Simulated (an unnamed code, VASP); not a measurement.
Si3Ge in VASP and in the unnamed code

```
Ge Si
1.0
    -0.00021    5.48597    5.48606
     5.48670   -0.00094    5.48679
     5.48576    5.48576    0.00000
Ge Si
4 12
Direct
  0.37654 0.37654 0.37049
  0.37654 0.37654 0.87643
  0.37513 0.87495 0.37496
  0.24693 0.24707 0.75300
  0.37642 0.87078 0.87640
  0.87490 0.37521 0.37495
  0.87076 0.37642 0.87641
  0.87493 0.87497 0.37491
  0.87493 0.87497 0.87519
  0.24588 0.25127 0.25143
  0.24711 0.75282 0.24736
  0.24711 0.75282 0.75271
  0.75424 0.24850 0.24852
  0.75424 0.24850 0.74874
  0.75415 0.74876 0.24855
  0.75018 0.74990 0.74996
```

Alike in both runs: task single point; functional PBEsol; k mesh 3 × 3 × 3; occupations gaussian, width 0.02 eV; no spin polarisation.

|  | VASP | unnamed code |
| --- | --- | --- |
| version | VASP 6.6.1 | unnamed code |
| potentials or method | VASP PAW PBE potentials, release 64 (Ge_d, Si) | scalar-relativistic, plane waves, PAW |
| plane-wave cutoff (eV) | 500 | 420 |
| valence electrons in the cell | 104 | 104 |

VASP gave:

```
gap on the k mesh at the Fermi level (eV) : 0.40
least direct gap on the mesh (eV)         : 0.40
pressure (GPa)                            : 0.0
rms of the force components (eV/Å)        : 0.006
```

**Question.** Estimate the unnamed code's values.

**Answer.** gap on the k mesh at the Fermi level (eV): 0.40; least direct gap on the mesh (eV): 0.40; pressure (GPa): 0.0; rms of the force components (eV/Å): 0.004.

VASP's potentials were made for PBE, not for PBEsol.

Cost of the runs:

- unnamed code: 10 s of wall time on 4 threads of an Arm Neoverse V1, started by `dft run input.yaml --threads 4 --pin off --max-ram 10240MiB --backend cpu --events-out ev --progress --plain --runs-dir out`.

Each run was timed once on a shared host, so it is rough. A run may also have computed things that aren't shown. The unnamed code was a development build. These times show the scale of the cost.
